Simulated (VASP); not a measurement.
# La16HO24 (a cell with a defect) in VASP: single point with PBE

Aim: the single point of La16HO24 (a cell with a defect) with PBE.

Program: VASP 6.6.1. These are calculated values, not measurements. Logs are shortened: lines on timing, memory, paths and dates and some standing lists are left out, and cuts for length are marked.

## 1. The cell of the first run

The cell holds a defect, 41 atoms: a = 7.881 Å, b = 7.881 Å, c = 12.376 Å, α = 90.00°, β = 90.00°, γ = 120.00°.

## 2. Single point, PBE

Contents of INCAR:

```
  ALGO = Normal
  EDIFF = 1E-7
  ENCUT = 520
  GGA = PE
  ISIF = 2
  ISMEAR = -1
  LASPH = T
  LCHARG = T
  LELF = T
  LREAL = Auto
  LVHAR = T
  LWAVE = F
  NBANDS = 186
  NELECT = 320.0
  NELM = 100
  PREC = Accurate
  SIGMA = 0.01
```

Contents of KPOINTS:

```
k-points
0
Gamma
  1 1 1
```

Contents of POSCAR:

```
La16HO24
1.0
    7.8811453692     -0.0000000560      0.0000000000
   -3.9405726361      6.8252721287      0.0000000000
    0.0000000000      0.0000000000     12.3757188400
La O H
16 24 1
Direct
    0.3234469019      0.1621848701      0.3723520878
    0.1975755175      0.3427407172      0.1026417145
    0.3368698106      0.1576561298      0.8744825449
    0.1690245158      0.3284891418      0.6262974622
    0.3234396458      0.6492686629      0.3723670288
    0.1670290020      0.8274402461      0.1242466668
    0.3368425888      0.6672047377      0.8744768789
    0.1673557379      0.8276813825      0.6224647828
    0.8097714081      0.1488606930      0.4002127656
    0.6737987971      0.3317444404      0.1258627825
    0.8324435036      0.1601717034      0.8757026429
    0.6634086581      0.3278641307      0.6266323833
    0.8320990900      0.6600184259      0.3766496996
    0.6738171702      0.8301525290      0.1258787284
    0.8369883792      0.6624940007      0.8762777073
    0.6634069671      0.8235712553      0.6266186994
    0.3384082800      0.1655490315      0.1740423813
    0.1433626581      0.3155670353      0.3080613825
   -0.0021066503     -0.0108895882      0.0009465042
    0.3325874215      0.1595067223      0.6819096102
    0.1722314704      0.3301097269      0.8293608836
    0.0034016635     -0.0006278119      0.4996759170
    0.3384841745      0.6607572122      0.1741090526
    0.1672379330      0.8275827429      0.3189116014
   -0.0018464095      0.4969772046      0.0010097860
    0.3325728604      0.6610397550      0.6818720761
    0.1689231987      0.8284440869      0.8213263843
    0.0033093920      0.4919926008      0.4996042154
    0.8534445230      0.1709043846      0.1864933308
    0.6633978218      0.3230873167      0.3243349840
    0.5205553257      0.0041594286      0.0006859048
    0.8320771773      0.1600543276      0.6764184914
    0.6679326443      0.3291844047      0.8197283722
    0.4969045247     -0.0076288846      0.5020405022
    0.8337234313      0.6608963294      0.1835469709
    0.6634304580      0.8283467258      0.3243394330
    0.5141820924      0.5009684984      0.0063207075
    0.8335283085      0.6607593996      0.6761627742
    0.6678802737      0.8266780596      0.8196863255
    0.4778147403      0.4828260293      0.4977260615
   -0.0261666550      0.2311096389      0.2389869002
```

Potentials or basis: VASP PAW PBE potentials, release 64 (La, O, H).

Started as:

```console
> cat potpaw_PBE.64/La/POTCAR potpaw_PBE.64/O/POTCAR potpaw_PBE.64/H/POTCAR > POTCAR
> mpirun -np 1 vasp_gam > vasp.out
```

OUTCAR:

```text
EDIFF = 1E-7
   ENCUT = 520
   GGA = PE
   ISIF = 2
   ISMEAR = -1
   LASPH = T
   LREAL = Auto
   NELECT = 320.0
   NELM = 100
   PREC = Accurate

 ion  position               nearest neighbor table
   1  0.323  0.162  0.372-  24 2.38  30 2.40  18 2.41  17 2.46  40 2.68  22 2.69
   2  0.198  0.343  0.103-  41 2.28  17 2.35  23 2.35  37 2.47  29 2.57  18 2.57  25 2.73  19 2.73
                             3 3.59   7 3.59
   3  0.337  0.158  0.874-  27 2.34  33 2.36  21 2.37  20 2.38  31 2.78  19 2.79   2 3.59
   4  0.169  0.328  0.626-  26 2.37  20 2.37  32 2.38  21 2.51  40 2.64  22 2.74  28 2.74
   5  0.323  0.649  0.372-  24 2.38  36 2.40  18 2.41  23 2.46  40 2.68  28 2.69
   6  0.167  0.827  0.124-  17 2.39  23 2.39  35 2.39  24 2.41  25 2.72  19 2.73
   7  0.337  0.667  0.874-  27 2.34  39 2.36  21 2.37  26 2.38  31 2.78  25 2.79   2 3.59
   8  0.167  0.828  0.622-  38 2.37  20 2.38  26 2.38  27 2.46  34 2.70  22 2.75  28 2.75
   9  0.810  0.149  0.400-  36 2.38  30 2.38  34 2.48  18 2.55  28 2.65  22 2.65  29 2.66  16 3.58
                            12 3.58
  10  0.674  0.332  0.126-  35 2.36  17 2.37  29 2.44  30 2.46  37 2.69  25 2.70  31 2.72
  11  0.832  0.160  0.876-  39 2.38  33 2.38  21 2.39  32 2.47  31 2.63  19 2.77  25 2.77
  12  0.663  0.328  0.627-  38 2.35  20 2.36  32 2.38  33 2.39  34 2.76  28 2.80  40 2.82   9 3.58

  13  0.832  0.660  0.377-  30 2.39  36 2.39  35 2.39  24 2.40  28 2.77  22 2.77
  14  0.674  0.830  0.126-  35 2.36  23 2.37  29 2.44  36 2.46  37 2.69  19 2.70  31 2.72
  15  0.837  0.662  0.876-  27 2.37  33 2.38  39 2.38  38 2.48  19 2.71  25 2.71  37 2.73
  16  0.663  0.824  0.627-  38 2.35  26 2.36  32 2.38  39 2.39  34 2.76  22 2.80  40 2.82   9 3.58

  17  0.338  0.166  0.174-   2 2.35  10 2.37   6 2.39   1 2.46
  18  0.143  0.316  0.308-   1 2.41   5 2.41   9 2.55   2 2.57
  19  0.998  0.989  0.001-  14 2.70  15 2.71   6 2.73   2 2.73  11 2.77   3 2.79
  20  0.333  0.160  0.682-  12 2.36   4 2.37   8 2.38   3 2.38
  21  0.172  0.330  0.829-   3 2.37   7 2.37  11 2.39   4 2.51
  22  0.003  0.999  0.500-   9 2.65   1 2.69   4 2.74   8 2.75  13 2.77  16 2.80
  23  0.338  0.661  0.174-   2 2.35  14 2.37   6 2.39   5 2.46
  24  0.167  0.828  0.319-   5 2.38   1 2.38  13 2.40   6 2.41
  25  0.998  0.497  0.001-  10 2.70  15 2.71   6 2.72   2 2.73  11 2.77   7 2.79
  26  0.333  0.661  0.682-  16 2.36   4 2.37   8 2.38   7 2.38
  27  0.169  0.828  0.821-   7 2.34   3 2.34  15 2.37   8 2.46
  28  0.003  0.492  0.500-   9 2.65   5 2.69   4 2.74   8 2.75  13 2.77  12 2.80
  29  0.853  0.171  0.186-  41 1.05  10 2.44  14 2.44   2 2.57   9 2.66
  30  0.663  0.323  0.324-   9 2.38  13 2.39   1 2.40  10 2.46
  31  0.521  0.004  0.001-  11 2.63  14 2.72  10 2.72   7 2.78   3 2.78
  32  0.832  0.160  0.676-  12 2.38  16 2.38   4 2.38  11 2.47
  33  0.668  0.329  0.820-   3 2.36  11 2.38  15 2.38  12 2.39
  34  0.497  0.992  0.502-   9 2.48   8 2.70  16 2.76  12 2.76
  35  0.834  0.661  0.184-  10 2.36  14 2.36  13 2.39   6 2.39
  36  0.663  0.828  0.324-   9 2.38  13 2.39   5 2.40  14 2.46
  37  0.514  0.501  0.006-   2 2.47  10 2.69  14 2.69  15 2.73
  38  0.834  0.661  0.676-  12 2.35  16 2.35   8 2.37  15 2.48
  39  0.668  0.827  0.820-   7 2.36  11 2.38  15 2.38  16 2.39
  40  0.478  0.483  0.498-   4 2.64   1 2.68   5 2.68  12 2.82  16 2.82
  41  0.974  0.231  0.239-  29 1.05   2 2.28

  LATTYP: Found a hexagonal cell.
 ALAT       =     7.8811453692
 C/A-ratio  =     1.5702944509

  Lattice vectors:

 A1 = (   7.8811453692,  -0.0000000560,   0.0000000000)
 A2 = (  -3.9405726361,   6.8252721287,   0.0000000000)
 A3 = (   0.0000000000,   0.0000000000,  12.3757188400)

Analysis of symmetry for initial positions (statically):
=====================================================================
 Subroutine PRICEL returns:
 Original cell was already a primitive cell.

 Routine SETGRP: Setting up the symmetry group for a
 hexagonal supercell.

 Subroutine GETGRP returns: Found  1 space group operations
 (whereof  1 operations were pure point group operations)
 out of a pool of 24 trial point group operations.

The static configuration has the point symmetry C_1 .

Analysis of symmetry for dynamics (positions and initial velocities):
=====================================================================
 Subroutine PRICEL returns:
 Original cell was already a primitive cell.

 Routine SETGRP: Setting up the symmetry group for a
 hexagonal supercell.

 Subroutine GETGRP returns: Found  1 space group operations
 (whereof  1 operations were pure point group operations)
 out of a pool of 24 trial point group operations.

The dynamic configuration has the point symmetry C_1 .

 Subroutine INISYM returns: Found  1 space group operations
 (whereof  1 operations are pure point group operations),
 and found     1 'primitive' translations

----------------------------------------------------------------------------------------

                                     Primitive cell

  volume of cell :     665.7018

  direct lattice vectors                    reciprocal lattice vectors
     7.881145369 -0.000000056  0.000000000     0.126885111  0.073257152  0.000000000
    -3.940572636  6.825272129  0.000000000     0.000000001  0.146514305  0.000000000
     0.000000000  0.000000000 12.375718840     0.000000000  0.000000000  0.080803387

  length of vectors
     7.881145369  7.881145369 12.375718840     0.146514305  0.146514305  0.080803387

  position of ions in fractional coordinates (direct lattice)
     0.323446902  0.162184870  0.372352088
     0.197575517  0.342740717  0.102641715
     0.336869811  0.157656130  0.874482545
     0.169024516  0.328489142  0.626297462
     0.323439646  0.649268663  0.372367029
     0.167029002  0.827440246  0.124246667
[... 33 lines left out ...]
     0.477814740  0.482826029  0.497726062
     0.973833345  0.231109639  0.238986900

  ion indices of the primitive-cell ions
   primitive index   ion index
                 1           1
                 2           2
                 3           3
                 4           4
                 5           5
                 6           6
[... 33 lines left out ...]
                40          40
                41          41

----------------------------------------------------------------------------------------

 KPOINTS: k-points

Automatic generation of k-mesh.
 Grid dimensions read from file:
 generate k-points for:    1    1    1

 Generating k-lattice:

  Cartesian coordinates                     Fractional coordinates (reciprocal lattice)
     0.126885111  0.073257152  0.000000000     1.000000000 -0.000000000  0.000000000
     0.000000001  0.146514305  0.000000000     0.000000000  1.000000000  0.000000000
     0.000000000  0.000000000  0.080803387     0.000000000  0.000000000  1.000000000

  Length of vectors
     0.146514305  0.146514305  0.080803387

  Shift w.r.t. Gamma in fractional coordinates (k-lattice)
     0.000000000  0.000000000  0.000000000

 Subroutine IBZKPT returns following result:
 ===========================================

 Found      1 irreducible k-points:

 Following reciprocal coordinates:
            Coordinates               Weight
  0.000000  0.000000  0.000000      1.000000
   k-points           NKPTS =      1   k-points in BZ     NKDIM =      1   number of bands    NBANDS=    186
   number of dos      NEDOS =    301   number of ions     NIONS =     41
   total plane-waves  NPLWV = 345600
   dimension x,y,z NGX =    60 NGY =   60 NGZ =   96
   dimension x,y,z NGXF=   120 NGYF=  120 NGZF=  192
   ions per type =              16  24   1
   NGX,Y,Z   is equivalent  to a cutoff of  12.66, 12.66, 12.90 a.u.
   NGXF,Y,Z  is equivalent  to a cutoff of  25.31, 25.31, 25.79 a.u.
 SYSTEM =  unknown system
   PREC   = accura    normal or accurate (medium, high low for compatibility)
   ISTART =      0    job   : 0-new  1-cont  2-samecut
   ICHARG =      2    charge: 1-file 2-atom 10-const
   ISPIN  =      1    spin polarized calculation?
   LNONCOLLINEAR =      F non collinear calculations
   LSORBIT =      F    spin-orbit coupling
   LASPH  =      T    aspherical Exc in radial PAW
   ENCUT  =  520.0 eV  38.22 Ry    6.18 a.u.  14.65 14.65 23.01*2*pi/ulx,y,z
   NELM   =    100;   NELMIN=  2; NELMDL= -5     # of ELM steps
   EDIFF  = 0.1E-06   stopping-criterion for ELM
   LREAL  =      T    real-space projection
   EDIFFG = 0.1E-05   stopping-criterion for IOM
   NSW    =      0    number of steps for IOM
   IBRION =     -1    ionic relax: 0-MD 1-quasi-New 2-CG
   NFREE  =      0    steps in history (QN), initial steepest desc. (CG)
   ISIF   =      2    stress and relaxation
   ISYM   =      2    0-nonsym 1-usesym 2-fastsym
   POTIM  = 0.5000    time-step for ionic-motion
   TEBEG  =    0.0;   TEEND  =   0.0 temperature during run
   PSTRESS=    0.0 pullay stress
   NELECT =     320.0000    total number of electrons
   NUPDOWN=      -1.0000    fix difference up-down
   EMIN   =  10.00;   EMAX   =-10.00  energy-range for DOS
   EFERMI =   0.00;   METHOD = LEGACY
   ISMEAR =    -1;   SIGMA  =   0.01  broadening in eV -4-tet -1-fermi 0-gaus
   EFERMI_NEDOS =   21; number of points for ismear=-14 and -15
   IALGO  =     38    algorithm
   IMIX   =      4    mixing-type and parameters
     AMIX     =   0.40;   BMIX     =  1.00
     AMIX_MAG =   1.60;   BMIX_MAG =  1.00
  volume/ion in A,a.u.               =      16.24       109.57
  Fermi-wavevector in a.u.,A,eV,Ry     =   1.282424  2.423430 22.376289  1.644611
  Thomas-Fermi vector in A             =   2.414736
   LORBIT       =      0    0 simple, 1 ext, 2 COOP (PROOUT), +10 PAW based schemes
   GGA     = PE    functional components
   LHFCALC =     F    Hartree Fock is set to
   AEXX    =    0.0000 exact exchange contribution
   IVDW    =     0    specifies the selected vdW correction
   LEPSILON=     F    determine dielectric tensor
   LRPA    =     F    only Hartree local field effects (RPA)
 non-spin polarized calculation
  energy-cutoff  :      520.00
  volume of cell :      665.70
 maximum number of plane-waves:      8979
 NGX is ok and might be reduce to    60

 number of electron     320.0000010 magnetization

 Free energy of the ion-electron system (eV)
  ---------------------------------------------------
  ext. energy  EPLUGINS =         0.00000000
  ---------------------------------------------------
  free energy    TOTEN  =      -343.44412586 eV

  energy without entropy =     -343.44412586  energy(sigma->0) =     -343.44412586

 E-fermi :   6.1775     XC(G=0): -10.3641

 val. band max:        5.8529510041   @ k =   0.0000   0.0000   0.0000
 cond. band min:       9.5915569120   @ k =   0.0000   0.0000   0.0000
 fundamental gap:      3.7386059079
 Fermi energy:         6.1774952572

 k-point     1 :       0.0000    0.0000    0.0000
  band No.  band energies     occupation
      1     -24.0590      2.00000
      2     -23.9810      2.00000
      3     -23.9192      2.00000
      4     -23.8961      2.00000
      5     -23.8482      2.00000
      6     -23.8271      2.00000
[... 164 lines left out ...]
    171      10.4473      0.00000
    172      10.4811      0.00000
 [bands above 172 left out]

------------------------ aborting loop because EDIFF is reached ----------------------------------------

  FORCE on cell =-STRESS in cart. coord.  units (eV):
  Direction    XX          YY          ZZ          XY          YZ          ZX
  --------------------------------------------------------------------------------------
  -------------------------------------------------------------------------------------
  Total       -5.9252230     -5.2085931     -3.6176278     -0.6383402     -1.6239490     -2.8056240
  in kB      -14.2605258    -12.5357773     -8.7067228     -1.5363248     -3.9084380     -6.7524334
  external PRESSURE =     -11.8343420 kB  Pullay stress =       0.0000000 kB

 VOLUME and BASIS-vectors are now :
 -----------------------------------------------------------------------------
  energy-cutoff  :      520.00
  volume of cell :      665.70
      direct lattice vectors                 reciprocal lattice vectors
     7.881145369 -0.000000056  0.000000000     0.126885111  0.073257152  0.000000000
    -3.940572636  6.825272129  0.000000000     0.000000001  0.146514305  0.000000000
     0.000000000  0.000000000 12.375718840     0.000000000  0.000000000  0.080803387

 POSITION                                       TOTAL-FORCE (eV/Angst)
 -----------------------------------------------------------------------------------
      1.91003      1.10696      4.60812         0.000945     -0.004471     -0.011733
      0.20653      2.33930      1.27026         0.006086      0.003671      0.002127
      2.03366      1.07605     10.82235         0.000810     -0.002061     -0.016690
      0.03767      2.24203      7.75088         0.002745      0.000927      0.012225
     -0.00942      4.43144      4.60831        -0.000311     -0.001063     -0.012275
     -1.94421      5.64750      1.53764        -0.001246     -0.001210      0.016341
[... 33 lines left out ...]
      1.86312      3.29542      6.15972        -0.001197     -0.000783      0.003896
      6.76422      1.57739      2.95763         0.051428      0.026917      0.043036
 -----------------------------------------------------------------------------------
    total drift:                                0.004600      0.024052      0.011795

  FREE ENERGIE OF THE ION-ELECTRON SYSTEM (eV)
  ---------------------------------------------------
  free  energy   TOTEN  =      -343.4441258597 eV

  energy  without entropy=     -343.4441258597  energy(sigma->0) =     -343.44412586
```

Wall time 16 min (1 thread of Intel Xeon Platinum 8259CL at 2.50GHz (Skylake/Cascade Lake), shared host); peak memory 0.7 GiB.

What came out:

| Quantity | Value |
| --- | --- |
| Free energy | -343.4441 eV |
| Largest force | 0.073 eV/Å |

Forces on the atoms (eV/Å):
```
La   0.001 -0.004 -0.012
La   0.006  0.004  0.002
La   0.001 -0.002 -0.017
La   0.003  0.001  0.012
La   0.000 -0.001 -0.012
La  -0.001 -0.001  0.016
La  -0.001  0.000 -0.016
La   0.000  0.000  0.015
La  -0.004 -0.002 -0.002
La   0.001 -0.006  0.006
La  -0.002 -0.001 -0.008
La  -0.001  0.001  0.016
La   0.002  0.001 -0.017
La  -0.002  0.004  0.007
La   0.001  0.001 -0.014
La   0.000 -0.004  0.017
O   -0.002  0.006 -0.001
O   -0.007  0.001  0.002
O    0.000  0.004 -0.001
O   -0.003  0.004 -0.007
O    0.001 -0.001  0.008
O    0.002  0.001 -0.005
O    0.000 -0.004 -0.006
O   -0.002  0.002  0.009
O    0.000 -0.003  0.002
O   -0.001  0.002 -0.007
O   -0.002  0.001  0.010
O   -0.003 -0.005 -0.002
O   -0.043 -0.031 -0.049
O    0.006  0.001  0.001
O    0.007  0.006  0.000
O    0.002 -0.002 -0.004
O   -0.004 -0.001  0.004
O    0.004  0.005 -0.008
O   -0.005  0.000  0.000
O   -0.001  0.001  0.008
O    0.000  0.001  0.003
O    0.000 -0.003 -0.003
O   -0.001  0.001  0.006
O   -0.001 -0.001  0.004
H    0.051  0.027  0.043
```

Levels at points of the mesh, in eV from the Fermi level:
```tsv
k point	band 158	band 159	band 160	band 161	band 162	band 163
(0.00, 0.00, 0.00)	-0.37	-0.35	-0.32	3.41	3.46	3.52
```

Caveat: the k points lie up to 0.92 Å⁻¹ apart, too coarse for converged energies, forces and pressures; the cell carries a net charge on a neutralising background, which shifts energy and pressure; the cell is charged against a uniform background, so pressure and absolute levels hang on convention; spin-orbit coupling is left out, which moves the levels of the heavy elements.
